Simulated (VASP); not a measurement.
# Zn4MoS2 (an interface model) in VASP: single point with PBEsol+D4

Aim: the single point of Zn4MoS2 (an interface model) with PBEsol+D4.

Program: VASP 6.6.1. These are calculated values, not measurements. Logs are shortened: lines on timing, memory, paths and dates and some standing lists are left out, and cuts for length are marked.

**1. The cell of the first run**

The cell holds layers of an interface, 21 atoms: a = 5.413 Å, b = 5.413 Å, c = 24.780 Å, α = 90.00°, β = 90.00°, γ = 120.00°.

**2. Single point, PBEsol+D4**

The input, INCAR:

```
SYSTEM = Zn4MoS2
PREC = Accurate ; ENCUT = 400
EDIFF = 1E-6 ; ISMEAR = 1
SIGMA = 0.1 ; LREAL = .FALSE.
LASPH = .TRUE. ; NELM = 120
ALGO = Normal ; ISIF = 2
LWAVE = .FALSE. ; LCHARG = .FALSE.
LDIPOL = .TRUE. ; IDIPOL = 3
DIPOL = 0.5 0.5 0.492 ; GGA = PS
IVDW = 13 ; NBANDS = 127
GGA_COMPAT = .FALSE. ; NELMDL = -8
```

The input, KPOINTS:

```
Automatic mesh
0
G
  6 6 1
  0 0 0
```

The input, POSCAR:

```
Zn4MoS2
1.0
    0.0000000285      5.4129528520      0.0000000000
   -4.6877546935     -2.7064764013      0.0000000000
    0.0000000000      0.0000000000     24.7800028513
Zn S Mo
12 6 3
Direct
    0.1666666667      0.3333333333      0.2824858432
    0.1666666667      0.8333333333      0.2824858432
    0.6666666667      0.3333333333      0.2824858432
    0.6666666667      0.8333333333      0.2824858432
    0.3316045352      0.6641700133      0.3763870613
    0.3358299867      0.1674345219      0.3763870613
    0.8325654781      0.6683954648      0.3763870613
    0.8333333333      0.1666666667      0.3768499218
    0.1668171790      0.3365381083      0.4715559686
    0.1666666667      0.8333333333      0.4678904300
    0.6634618917      0.3302790707      0.4715559686
    0.6697209293      0.8331828210      0.4715559686
    0.8324438229      0.8334046169      0.5838257522
    0.5009607939      0.1675561771      0.5838257522
    0.1665953831      0.4990392061      0.5838257522
    0.8330264391      0.8333499102      0.7102253012
    0.5003234710      0.1669735609      0.7102253012
    0.1666500898      0.4996765290      0.7102253012
    0.1666774660      0.1664140064      0.6472279118
    0.8335859936      0.5002634596      0.6472279118
    0.4997365404      0.8333225340      0.6472279118
```

Potentials or basis: VASP PAW PBE potentials, release 64 (Zn, S, Mo_sv).

Run with:

```sh
$ cat potpaw_PBE.64/Zn/POTCAR potpaw_PBE.64/S/POTCAR potpaw_PBE.64/Mo_sv/POTCAR > POTCAR
$ mpirun -np 1 vasp_std > vasp.out
```

OUTCAR:

```text
SYSTEM = Zn4MoS2
   PREC = Accurate
   ENCUT = 400
   EDIFF = 1E-6
   ISMEAR = 1
   LREAL = .FALSE.
   LASPH = .TRUE.
   NELM = 120
   ISIF = 2
   GGA = PS
   IVDW = 13
   NELMDL = -8

 ion  position               nearest neighbor table
   1  0.167  0.333  0.282-   2 2.71   2 2.71   4 2.71   4 2.71   3 2.71   3 2.71   5 2.80   6 2.81
                             8 2.81
   2  0.167  0.833  0.282-   1 2.71   1 2.71   3 2.71   3 2.71   4 2.71   4 2.71   5 2.80   6 2.80
                             7 2.80
   3  0.667  0.333  0.282-   4 2.71   4 2.71   2 2.71   2 2.71   1 2.71   1 2.71   6 2.80   7 2.81
                             8 2.81
   4  0.667  0.833  0.282-   3 2.71   3 2.71   1 2.71   1 2.71   2 2.71   2 2.71   7 2.80   5 2.81
                             8 2.81
   5  0.332  0.664  0.376-   8 2.70   6 2.70   7 2.70   6 2.71   7 2.71   8 2.72  10 2.76   1 2.80
                             2 2.80   4 2.81   9 2.81  12 2.84
   6  0.336  0.167  0.376-   8 2.70   5 2.70   7 2.70   5 2.71   7 2.71   8 2.72  10 2.76   3 2.80
                             2 2.80   1 2.81  11 2.81   9 2.84
   7  0.833  0.668  0.376-   8 2.70   6 2.70   5 2.70   6 2.71   5 2.71   8 2.72  10 2.76   4 2.80
                             2 2.80   3 2.81  12 2.81  11 2.84
   8  0.833  0.167  0.377-   6 2.70   5 2.70   7 2.70   7 2.72   5 2.72   6 2.72   3 2.81   4 2.81
                             1 2.81  11 2.82  12 2.82   9 2.82
   9  0.167  0.337  0.472-  10 2.69  12 2.71  11 2.71  12 2.71  11 2.71  10 2.72   5 2.81   8 2.82
                             6 2.84  15 2.92
  10  0.167  0.833  0.468-   9 2.69  11 2.69  12 2.69  12 2.72  11 2.72   9 2.72   5 2.76   6 2.76
                             7 2.76
  11  0.663  0.330  0.472-  10 2.69  12 2.71   9 2.71  12 2.71   9 2.71  10 2.72   6 2.81   8 2.82
                             7 2.84  14 2.92
  12  0.670  0.833  0.472-  10 2.69  11 2.71   9 2.71  11 2.71   9 2.71  10 2.72   7 2.81   8 2.82
                             5 2.84  13 2.92
  13  0.832  0.833  0.584-  21 2.39  19 2.39  20 2.39  12 2.92
  14  0.501  0.168  0.584-  20 2.39  21 2.39  19 2.39  11 2.92
  15  0.167  0.499  0.584-  19 2.39  20 2.39  21 2.39   9 2.92
  16  0.833  0.833  0.710-  21 2.39  19 2.39  20 2.39
  17  0.500  0.167  0.710-  20 2.39  21 2.39  19 2.39
  18  0.167  0.500  0.710-  19 2.39  20 2.39  21 2.39
  19  0.167  0.166  0.647-  18 2.39  16 2.39  17 2.39  15 2.39  13 2.39  14 2.39  20 3.12  21 3.12
                            21 3.13  20 3.13  20 3.13  21 3.13
  20  0.834  0.500  0.647-  17 2.39  18 2.39  16 2.39  14 2.39  15 2.39  13 2.39  19 3.12  21 3.12
                            21 3.13  19 3.13  21 3.13  19 3.13
  21  0.500  0.833  0.647-  16 2.39  17 2.39  18 2.39  13 2.39  14 2.39  15 2.39  19 3.12  20 3.12
                            19 3.13  20 3.13  20 3.13  19 3.13

  LATTYP: Found a hexagonal cell.
 ALAT       =     5.4129528520
 C/A-ratio  =     4.5779084963

  Lattice vectors:

 A1 = (   0.0000000285,   5.4129528520,   0.0000000000)
 A2 = (  -4.6877546935,  -2.7064764013,   0.0000000000)
 A3 = (   0.0000000000,   0.0000000000,  24.7800028513)

Analysis of symmetry for initial positions (statically):
=====================================================================
 Subroutine PRICEL returns:
 Original cell was already a primitive cell.

 Routine SETGRP: Setting up the symmetry group for a
 hexagonal supercell.

 Subroutine GETGRP returns: Found  3 space group operations
 (whereof  1 operations were pure point group operations)
 out of a pool of 24 trial point group operations.

The static configuration has the point symmetry C_1 .
 The point group associated with its full space group is C_3 .

Analysis of symmetry for dynamics (positions and initial velocities):
=====================================================================
 Subroutine PRICEL returns:
 Original cell was already a primitive cell.

 Routine SETGRP: Setting up the symmetry group for a
 hexagonal supercell.

 Subroutine GETGRP returns: Found  3 space group operations
 (whereof  1 operations were pure point group operations)
 out of a pool of 24 trial point group operations.

The dynamic configuration has the point symmetry C_1 .
 The point group associated with its full space group is C_3 .

 Subroutine INISYM returns: Found  3 space group operations
 (whereof  1 operations are pure point group operations),
 and found     1 'primitive' translations

----------------------------------------------------------------------------------------

                                     Primitive cell

  volume of cell :     628.7825

  direct lattice vectors                    reciprocal lattice vectors
     0.000000029  5.412952852  0.000000000    -0.106660871  0.184742049  0.000000000
    -4.687754693 -2.706476401  0.000000000    -0.213321743  0.000000001  0.000000000
     0.000000000  0.000000000 24.780002851     0.000000000  0.000000000  0.040355120

  length of vectors
     5.412952852  5.412952852 24.780002851     0.213321743  0.213321743  0.040355120

  position of ions in fractional coordinates (direct lattice)
     0.166666667  0.333333333  0.282485843
     0.166666667  0.833333333  0.282485843
     0.666666667  0.333333333  0.282485843
     0.666666667  0.833333333  0.282485843
     0.331604535  0.664170013  0.376387061
     0.335829987  0.167434522  0.376387061
[... 13 lines left out ...]
     0.833585994  0.500263460  0.647227912
     0.499736540  0.833322534  0.647227912

  ion indices of the primitive-cell ions
   primitive index   ion index
                 1           1
                 2           2
                 3           3
                 4           4
                 5           5
                 6           6
[... 13 lines left out ...]
                20          20
                21          21

----------------------------------------------------------------------------------------

 KPOINTS: Automatic mesh

Automatic generation of k-mesh.
 Grid dimensions read from file:
 generate k-points for:    6    6    1

 Generating k-lattice:

  Cartesian coordinates                     Fractional coordinates (reciprocal lattice)
    -0.017776812  0.030790342  0.000000000     0.166666667  0.000000000  0.000000000
    -0.035553624  0.000000000  0.000000000     0.000000000  0.166666667  0.000000000
     0.000000000  0.000000000  0.040355120     0.000000000  0.000000000  1.000000000

  Length of vectors
     0.035553624  0.035553624  0.040355120

  Shift w.r.t. Gamma in fractional coordinates (k-lattice)
     0.000000000  0.000000000  0.000000000

 Subroutine IBZKPT returns following result:
 ===========================================

 Found      8 irreducible k-points:

 Following reciprocal coordinates:
            Coordinates               Weight
  0.000000  0.000000  0.000000      1.000000
  0.166667  0.000000  0.000000      6.000000
  0.333333  0.000000  0.000000      6.000000
  0.500000 -0.000000  0.000000      3.000000
  0.166667  0.166667  0.000000      6.000000
  0.333333  0.166667  0.000000      6.000000
 -0.333333  0.500000  0.000000      6.000000
  0.333333  0.333333  0.000000      2.000000
   k-points           NKPTS =      8   k-points in BZ     NKDIM =      8   number of bands    NBANDS=    127
   number of dos      NEDOS =    301   number of ions     NIONS =     21
   total plane-waves  NPLWV = 209952
   dimension x,y,z NGX =    36 NGY =   36 NGZ =  162
   dimension x,y,z NGXF=    72 NGYF=   72 NGZF=  324
   ions per type =              12   6   3
   NGX,Y,Z   is equivalent  to a cutoff of  11.06, 11.06, 10.87 a.u.
   NGXF,Y,Z  is equivalent  to a cutoff of  22.11, 22.11, 21.74 a.u.
 SYSTEM =  Zn4MoS2
   PREC   = accura    normal or accurate (medium, high low for compatibility)
   ISTART =      0    job   : 0-new  1-cont  2-samecut
   ICHARG =      2    charge: 1-file 2-atom 10-const
   ISPIN  =      1    spin polarized calculation?
   LNONCOLLINEAR =      F non collinear calculations
   LSORBIT =      F    spin-orbit coupling
   LASPH  =      T    aspherical Exc in radial PAW
   ENCUT  =  400.0 eV  29.40 Ry    5.42 a.u.   8.83  8.83 40.41*2*pi/ulx,y,z
   NELM   =    120;   NELMIN=  2; NELMDL= -8     # of ELM steps
   EDIFF  = 0.1E-05   stopping-criterion for ELM
   LREAL  =      F    real-space projection
   EDIFFG = 0.1E-04   stopping-criterion for IOM
   NSW    =      0    number of steps for IOM
   IBRION =     -1    ionic relax: 0-MD 1-quasi-New 2-CG
   NFREE  =      0    steps in history (QN), initial steepest desc. (CG)
   ISIF   =      2    stress and relaxation
   ISYM   =      2    0-nonsym 1-usesym 2-fastsym
   POTIM  = 0.5000    time-step for ionic-motion
   TEBEG  =    0.0;   TEEND  =   0.0 temperature during run
   PSTRESS=    0.0 pullay stress
   NELECT =     222.0000    total number of electrons
   NUPDOWN=      -1.0000    fix difference up-down
   EMIN   =  10.00;   EMAX   =-10.00  energy-range for DOS
   EFERMI =   0.00;   METHOD = LEGACY
   ISMEAR =     1;   SIGMA  =   0.10  broadening in eV -4-tet -1-fermi 0-gaus
   EFERMI_NEDOS =   21; number of points for ismear=-14 and -15
   IALGO  =     38    algorithm
   IMIX   =      4    mixing-type and parameters
     AMIX     =   0.40;   BMIX     =  1.00
     AMIX_MAG =   1.60;   BMIX_MAG =  1.00
  volume/ion in A,a.u.               =      29.94       202.06
  Fermi-wavevector in a.u.,A,eV,Ry     =   1.157068  2.186542 18.215576  1.338807
  Thomas-Fermi vector in A             =   2.293683
   LORBIT       =      0    0 simple, 1 ext, 2 COOP (PROOUT), +10 PAW based schemes
   GGA     = PS    functional components
   LHFCALC =     F    Hartree Fock is set to
   AEXX    =    0.0000 exact exchange contribution
   IVDW    =    13    specifies the selected vdW correction
   LEPSILON=     F    determine dielectric tensor
   LRPA    =     F    only Hartree local field effects (RPA)
 non-spin polarized calculation
 Methfessel and Paxton  Order N= 1 SIGMA  =   0.10
  energy-cutoff  :      400.00
  volume of cell :      628.78
 maximum number of plane-waves:     11475
   NGX = 17   NGY = 17   NGZ = 81

 dipolmoment           0.000000      0.000000     -0.545473 electrons x Angstroem

 number of electron     221.9999804 magnetization

 dipolmoment           0.000000      0.000000      0.036123 electrons x Angstroem

 Free energy of the ion-electron system (eV)
  ---------------------------------------------------
  ext. energy  EPLUGINS =         0.00000000
  ---------------------------------------------------
  free energy    TOTEN  =       -87.22315910 eV

  energy without entropy =      -87.22004839  energy(sigma->0) =      -87.22212220

 E-fermi :   0.8210     XC(G=0):  -6.6953

 val. band max:        0.7503698647   @ k =   0.3333   0.1667   0.0000
 cond. band min:       0.8287783917   @ k =   0.3333   0.0000   0.0000
 fundamental gap:      0.0784085270
 Fermi energy:         0.8210021839

 k-point     1 :       0.0000    0.0000    0.0000
  band No.  band energies     occupation
      1     -61.0792      2.00000
      2     -61.0245      2.00000
      3     -61.0245      2.00000
      4     -35.3617      2.00000
      5     -35.3617      2.00000
      6     -35.3169      2.00000
[... 115 lines left out ...]
    122       2.5070     -0.00000
    123       2.5070     -0.00000

 k-point     2 :       0.1667    0.0000    0.0000
  band No.  band energies     occupation
      1     -61.0749      2.00000
      2     -61.0271      2.00000
      3     -61.0263      2.00000
      4     -35.4106      2.00000
      5     -35.3915      2.00000
      6     -35.3081      2.00000
[... 755 lines left out ...]
      6     -35.3628      2.00000
[... 115 lines left out ...]
    122       2.8296      0.00000
    123       2.9709      0.00000
 [bands above 123 left out]

------------------------ aborting loop because EDIFF is reached ----------------------------------------

 vacuum level on the upper side and lower side of the slab       (xc-potential included)        -0.036        -0.316

  DFT-D4 for vdW energy calculation

  Edisp (eV):   -3.77547

  FORCE on cell =-STRESS in cart. coord.  units (eV):
  Direction    XX          YY          ZZ          XY          YZ          ZX
  --------------------------------------------------------------------------------------
  -------------------------------------------------------------------------------------
  Total     -14.65353   -14.65353    -0.72255     0.00000    -0.00000     0.00000
  in kB     -37.33810   -37.33810    -1.84111     0.00000    -0.00000     0.00000
  external pressure =      -25.51 kB  Pullay stress =        0.00 kB

 VOLUME and BASIS-vectors are now :
 -----------------------------------------------------------------------------
  energy-cutoff  :      400.00
  volume of cell :      628.78
      direct lattice vectors                 reciprocal lattice vectors
     0.000000029  5.412952852  0.000000000    -0.106660871  0.184742049  0.000000000
    -4.687754693 -2.706476401  0.000000000    -0.213321743  0.000000001  0.000000000
     0.000000000  0.000000000 24.780002851     0.000000000  0.000000000  0.040355120

 POSITION                                       TOTAL-FORCE (eV/Angst)
 -----------------------------------------------------------------------------------
     -1.56258      0.00000      7.00000         0.009165     -0.001693     -0.012640
     -3.90646     -1.35324      7.00000         0.000000      0.000000     -0.000084
     -1.56258      2.70648      7.00000        -0.003117      0.008783     -0.012640
     -3.90646      1.35324      7.00000        -0.006048     -0.007091     -0.012640
     -3.11347     -0.00260      9.32687         0.001639      0.004531      0.001951
     -0.78489      1.36467      9.32687        -0.004743     -0.000846      0.001951
[... 13 lines left out ...]
     -2.34511      3.15821     16.03831         0.016826     -0.008031      0.008102
     -3.90641      0.44968     16.03831        -0.001458      0.018588      0.008102
 -----------------------------------------------------------------------------------
    total drift:                               -0.000004      0.000003      0.009701

  FREE ENERGIE OF THE ION-ELECTRON SYSTEM (eV)
  ---------------------------------------------------
  free  energy   TOTEN  =       -90.9986294153 eV

  energy  without entropy=      -90.9955187073  energy(sigma->0) =      -90.99759251

 vacuum level on the upper side and lower side of the slab         5.410         5.125
```

Run time: 27 min. Hardware: 1 thread of AMD EPYC 7R43 (Zen 3), shared host; peak memory 0.64 GiB.

What came out:

- Free energy: -90.9986 eV
- Largest force: 0.020 eV/Å
- Band gap on the k mesh: zero (bands 111 and 112 overlap by 0.86 eV)
- Dispersion energy per atom: -0.180 eV

Forces on the atoms (eV/Å):
```
Zn   0.009 -0.002 -0.013
Zn   0.000  0.000  0.000
Zn  -0.003  0.009 -0.013
Zn  -0.006 -0.007 -0.013
Zn   0.002  0.005  0.002
Zn  -0.005 -0.001  0.002
Zn   0.003 -0.004  0.002
Zn   0.000  0.000  0.001
Zn  -0.003 -0.001 -0.004
Zn   0.000  0.000 -0.018
Zn   0.002 -0.002 -0.004
Zn   0.001  0.003 -0.004
S    0.000 -0.001  0.010
S   -0.001  0.000  0.010
S    0.001  0.000  0.010
S    0.000  0.002  0.002
S    0.001 -0.001  0.002
S   -0.002 -0.001  0.002
Mo  -0.015 -0.011  0.008
Mo   0.017 -0.008  0.008
Mo  -0.001  0.019  0.008
```

Levels at points of the mesh, in eV from the Fermi level:
```tsv
k point	band 107	band 108	band 109	band 110	band 111	band 112	band 113	band 114	band 115	band 116
(0.00, 0.00, 0.00)	-1.49	-1.33	-1.33	-1.30	-1.15	-0.53	0.19	0.31	0.31	0.64
(0.50, 0.00, 0.00)	-2.08	-2.07	-1.86	0.02	0.09	0.12	0.33	0.98	1.01	1.24
```

Caveat: the PAW data sets were made with another functional, which shifts forces and pressure a little.

The gap in the log of VASP goes by the Fermi energy; the results here count the filled bands.